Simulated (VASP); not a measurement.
# GaPH2 in VASP: further runs

GaPH2 is run at these levels: PBE+D3(BJ); tasks: single point.

Everything below comes from runs of VASP 6.6.1. Logs are shortened: lines on timing, memory, paths and dates and some standing lists are left out, and cuts for length are marked.

### Step 1. The cell of the first run

The cell holds a slab with vacuum, 4 atoms: a = 3.645 Å, b = 3.645 Å, c = 32.000 Å, α = 90.00°, β = 90.00°, γ = 120.00°.

### Step 2. Single point, PBE+D3(BJ)

INCAR reads:

```
SYSTEM = GaPH2
PREC = Accurate
ENCUT = 400
EDIFF = 1E-6
ISMEAR = 0
SIGMA = 0.02
LREAL = .False.
LASPH = .True.
NELM = 120
ALGO = Normal
ISIF = 2
LWAVE = .False.
LCHARG = .True.
LDIPOL = .True.
IDIPOL = 3
DIPOL = 0.5 0.5 0.501
GGA = PE
IVDW = 12
LELF = .True.
LVHAR = .True.
LVACPOTAV = .True.
NBANDS = 18
GGA_COMPAT = .False.
NELMDL = -8
```

KPOINTS reads:

```
Automatic mesh
0
Gamma
  9 9 1
  0 0 0
```

POSCAR reads:

```
GaPH2
1.0
    3.6450000000      0.0000000000      0.0000000000
   -1.8225000000      3.1566625968      0.0000000000
    0.0000000000      0.0000000000     32.0000000000
Ga P H
1 1 2
Direct
    0.3333333333      0.6666666667      0.5115566911
    0.6666666667      0.3333333333      0.4890065223
    0.3333333333      0.6666666667      0.5564139866
    0.6666666667      0.3333333333      0.4480389866
```

Potentials or basis: VASP PAW PBE potentials, release 64 (Ga_d, P, H).

Run with:

```console
> cat potpaw_PBE.64/Ga_d/POTCAR potpaw_PBE.64/P/POTCAR potpaw_PBE.64/H/POTCAR > POTCAR
> mpirun -np 1 vasp_std > vasp.out
```

OUTCAR:

```text
SYSTEM = GaPH2
   PREC = Accurate
   ENCUT = 400
   EDIFF = 1E-6
   ISMEAR = 0
   LREAL = .False.
   LASPH = .True.
   NELM = 120
   ISIF = 2
   GGA = PE
   IVDW = 12
   NELMDL = -8
 IVDW          = 12

 ion  position               nearest neighbor table
   1  0.333  0.667  0.512-   3 1.44   2 2.22   2 2.22   2 2.22
   2  0.667  0.333  0.489-   4 1.31   1 2.22   1 2.22   1 2.22
   3  0.333  0.667  0.556-   1 1.44
   4  0.667  0.333  0.448-   2 1.31

  LATTYP: Found a hexagonal cell.
 ALAT       =     3.6450000000
 C/A-ratio  =     8.7791495199

  Lattice vectors:

 A1 = (   3.6450000000,   0.0000000000,   0.0000000000)
 A2 = (  -1.8225000000,   3.1566625968,   0.0000000000)
 A3 = (   0.0000000000,   0.0000000000,  32.0000000000)

Analysis of symmetry for initial positions (statically):
=====================================================================
 Subroutine PRICEL returns:
 Original cell was already a primitive cell.

 Routine SETGRP: Setting up the symmetry group for a
 hexagonal supercell.

 Subroutine GETGRP returns: Found  6 space group operations
 (whereof  6 operations were pure point group operations)
 out of a pool of 24 trial point group operations.

The static configuration has the point symmetry C_3v.

Analysis of symmetry for dynamics (positions and initial velocities):
=====================================================================
 Subroutine PRICEL returns:
 Original cell was already a primitive cell.

 Routine SETGRP: Setting up the symmetry group for a
 hexagonal supercell.

 Subroutine GETGRP returns: Found  6 space group operations
 (whereof  6 operations were pure point group operations)
 out of a pool of 24 trial point group operations.

The dynamic configuration has the point symmetry C_3v.

 Subroutine INISYM returns: Found  6 space group operations
 (whereof  6 operations are pure point group operations),
 and found     1 'primitive' translations

----------------------------------------------------------------------------------------

                                     Primitive cell

  volume of cell :     368.1931

  direct lattice vectors                    reciprocal lattice vectors
     3.645000000  0.000000000  0.000000000     0.274348422  0.158395136  0.000000000
    -1.822500000  3.156662597  0.000000000     0.000000000  0.316790271  0.000000000
     0.000000000  0.000000000 32.000000000     0.000000000  0.000000000  0.031250000

  length of vectors
     3.645000000  3.645000000 32.000000000     0.316790271  0.316790271  0.031250000

  position of ions in fractional coordinates (direct lattice)
     0.333333333  0.666666667  0.511556691
[... 79 lines left out ...]
   PSTRESS=    0.0 pullay stress
   NELECT =      20.0000    total number of electrons
   NUPDOWN=      -1.0000    fix difference up-down
   EMIN   =  10.00;   EMAX   =-10.00  energy-range for DOS
   EFERMI =   0.00;   METHOD = LEGACY
   ISMEAR =     0;   SIGMA  =   0.02  broadening in eV -4-tet -1-fermi 0-gaus
   EFERMI_NEDOS =   21; number of points for ismear=-14 and -15
   IALGO  =     38    algorithm
   IMIX   =      4    mixing-type and parameters
     AMIX     =   0.40;   BMIX     =  1.00
     AMIX_MAG =   1.60;   BMIX_MAG =  1.00
  volume/ion in A,a.u.               =      92.05       621.17
  Fermi-wavevector in a.u.,A,eV,Ry     =   0.620002  1.171633  5.230110  0.384402
  Thomas-Fermi vector in A             =   1.678999
   LORBIT       =      0    0 simple, 1 ext, 2 COOP (PROOUT), +10 PAW based schemes
   GGA     = PE    functional components
   LHFCALC =     F    Hartree Fock is set to
   AEXX    =    0.0000 exact exchange contribution
   IVDW    =    12    specifies the selected vdW correction
   LEPSILON=     F    determine dielectric tensor
   LRPA    =     F    only Hartree local field effects (RPA)
 non-spin polarized calculation
 Gauss-broadening in eV      SIGMA  =   0.02
  energy-cutoff  :      400.00
  volume of cell :      368.19
 maximum number of plane-waves:      6744
 NGX is ok and might be reduce to    24
   NGX = 11   NGY = 11   NGZ =105

 dipolmoment           0.000000      0.000000     -0.000006 electrons x Angstroem

 number of electron      19.9999973 magnetization

 dipolmoment           0.000000      0.000000      0.115953 electrons x Angstroem

 Free energy of the ion-electron system (eV)
  ---------------------------------------------------
  ext. energy  EPLUGINS =         0.00000000
  ---------------------------------------------------
  free energy    TOTEN  =       -14.79117145 eV

  energy without entropy =      -14.79117145  energy(sigma->0) =      -14.79117145

 E-fermi :  -3.9285     XC(G=0):  -1.6447

 val. band max:       -4.0335536623   @ k =   0.0000   0.0000   0.0000
 cond. band min:      -1.0277824179   @ k =   0.0000   0.0000   0.0000
 fundamental gap:      3.0057712444
 Fermi energy:        -3.9284927324

 k-point     1 :       0.0000    0.0000    0.0000
  band No.  band energies     occupation
      1     -18.1127      2.00000
      2     -17.9993      2.00000
      3     -17.9993      2.00000
      4     -17.7957      2.00000
      5     -17.7957      2.00000
      6     -16.4897      2.00000
[... 229 lines left out ...]
      5     -17.8197      2.00000
      6     -14.3717      2.00000
[... 10 lines left out ...]
     17       4.9903      0.00000
     18       5.1500      0.00000

------------------------ aborting loop because EDIFF is reached ----------------------------------------

 Edisp (eV)   -0.42045

 E8    (eV) :    -0.1725

  FORCE on cell =-STRESS in cart. coord.  units (eV):
  Direction    XX          YY          ZZ          XY          YZ          ZX
  --------------------------------------------------------------------------------------
  -------------------------------------------------------------------------------------
  Total       4.61406     4.61406     7.95341    -0.00000     0.00000     0.00000
  in kB      20.07788    20.07788    34.60893    -0.00000     0.00000     0.00000
  external pressure =       24.92 kB  Pullay stress =        0.00 kB

 VOLUME and BASIS-vectors are now :
 -----------------------------------------------------------------------------
  energy-cutoff  :      400.00
  volume of cell :      368.19
      direct lattice vectors                 reciprocal lattice vectors
     3.645000000  0.000000000  0.000000000     0.274348422  0.158395136  0.000000000
    -1.822500000  3.156662597  0.000000000     0.000000000  0.316790271  0.000000000
     0.000000000  0.000000000 32.000000000     0.000000000  0.000000000  0.031250000

 POSITION                                       TOTAL-FORCE (eV/Angst)
 -----------------------------------------------------------------------------------
     -0.00000      2.10444     16.36981         0.000000     -0.000000     -0.612983
      1.82250      1.05222     15.64821        -0.000000     -0.000000      1.350010
     -0.00000      2.10444     17.80525         0.000000     -0.000000      2.189533
      1.82250      1.05222     14.33725         0.000000      0.000000     -2.926560
 -----------------------------------------------------------------------------------
    total drift:                                0.000000     -0.000000     -0.000587

  FREE ENERGIE OF THE ION-ELECTRON SYSTEM (eV)
  ---------------------------------------------------
  free  energy   TOTEN  =       -15.2116221783 eV

  energy  without entropy=      -15.2116221783  energy(sigma->0) =      -15.21162218

 vacuum level on the upper side and lower side of the slab         2.017         0.195
```

OSZICAR:

```text
N       E                     dE             d eps       ncg     rms          rms(c)
DAV:   1     0.889512004914E+02    0.88951E+02   -0.73360E+03   520   0.676E+02
DAV:   2    -0.629994796270E+01   -0.95251E+02   -0.91086E+02   518   0.163E+02
DAV:   3    -0.155508685637E+02   -0.92509E+01   -0.92203E+01   586   0.556E+01
[... 18 lines left out ...]
DAV:  22    -0.147911312519E+02   -0.45619E-04   -0.27078E-06   508   0.826E-03    0.252E-03
DAV:  23    -0.147911570876E+02   -0.25836E-04   -0.90369E-07   416   0.514E-03    0.138E-03
DAV:  24    -0.147911652691E+02   -0.81815E-05   -0.19009E-07   410   0.307E-03    0.469E-04
DAV:  25    -0.147911705739E+02   -0.53048E-05   -0.20179E-07   382   0.200E-03    0.408E-04
DAV:  26    -0.147911714541E+02   -0.88025E-06   -0.24242E-08   412   0.102E-03
   1 F= -.15211622E+02 E0= -.15211622E+02  d E =-.288935E-15
```

Run time: 56 s. Hardware: 1 thread of Intel Xeon 6975P-C (Granite Rapids), shared host; peak memory 0.37 GiB.

What came out:

```yaml
Free_energy: -15.2116 eV
Largest_force: 2.927 eV/Å
Band_gap_on_the_k_mesh: 3.01 eV
Dispersion_energy_per_atom: -0.105 eV
```

Forces on the atoms (eV/Å):
```
Ga   0.000  0.000 -0.613
P    0.000  0.000  1.350
H    0.000  0.000  2.190
H    0.000  0.000 -2.927
```

Levels at points of the mesh, in eV from the valence-band top:
```tsv
k point	band 7	band 8	band 9	band 10	band 11	band 12	band 13	band 14
(0.00, 0.00, 0.00)	-6.80	-2.21	0.00	0.00	3.01	3.59	4.36	4.99
```

### Step 3. Single point, PBE+D3(BJ)

INCAR reads:

```
SYSTEM = GaPH2
PREC = Accurate
ENCUT = 400
EDIFF = 1E-6
ISMEAR = 0
SIGMA = 0.02
LREAL = .FALSE.
LASPH = .TRUE.
NELM = 120
ALGO = Normal
ISIF = 2
LWAVE = .FALSE.
LCHARG = .TRUE.
LDIPOL = .TRUE.
IDIPOL = 3
DIPOL = 0.5 0.5 0.501
GGA = PE
IVDW = 12
LELF = .TRUE.
LVHAR = .TRUE.
LVACPOTAV = .TRUE.
NBANDS = 18
GGA_COMPAT = .FALSE.
NELMDL = -8
```

KPOINTS reads:

```
regular mesh
0
G
  9 9 1
  0 0 0
```

POSCAR reads:

```
GaPH2
1.0
    3.6450000000      0.0000000000      0.0000000000
   -1.8225000000      3.1566625968      0.0000000000
    0.0000000000      0.0000000000     32.0000000000
Ga P H
1 1 2
Direct
    0.3333333333      0.6666666667      0.5120813133
    0.6666666667      0.3333333333      0.4882631852
    0.3333333333      0.6666666667      0.5594608616
    0.6666666667      0.3333333333      0.4449921116
```

Potentials or basis: VASP PAW PBE potentials, release 64 (Ga_d, P, H).

Run with:

```console
> cat potpaw_PBE.64/Ga_d/POTCAR potpaw_PBE.64/P/POTCAR potpaw_PBE.64/H/POTCAR > POTCAR
> mpirun -np 1 vasp_std > vasp.out
```

It took 65 s on 1 thread of Intel Xeon 6975P-C (Granite Rapids), shared host; peak memory 0.36 GiB.

The run converged. Its results:

| Property | Result |
| --- | --- |
| Free energy | -15.5068 eV |
| Largest force | 0.794 eV/Å |
| Band gap on the k mesh | 3.08 eV (least direct gap 3.09 eV) |
| Dispersion energy per atom | -0.104 eV |

Forces on the atoms (eV/Å):
```
Ga   0.000  0.000  0.544
P    0.000  0.000 -0.325
H    0.000  0.000  0.575
H    0.000  0.000 -0.794
```

Levels at points of the mesh, in eV from the valence-band top:
```
           k point  band 7  band 8  band 9  band 10  band 11  band 12  band 13  band 14
(0.00, 0.00, 0.00)   -6.64   -2.34    0.00     0.00     3.09     3.36     4.28     4.86
```

(Continued in part 2 of 2.)
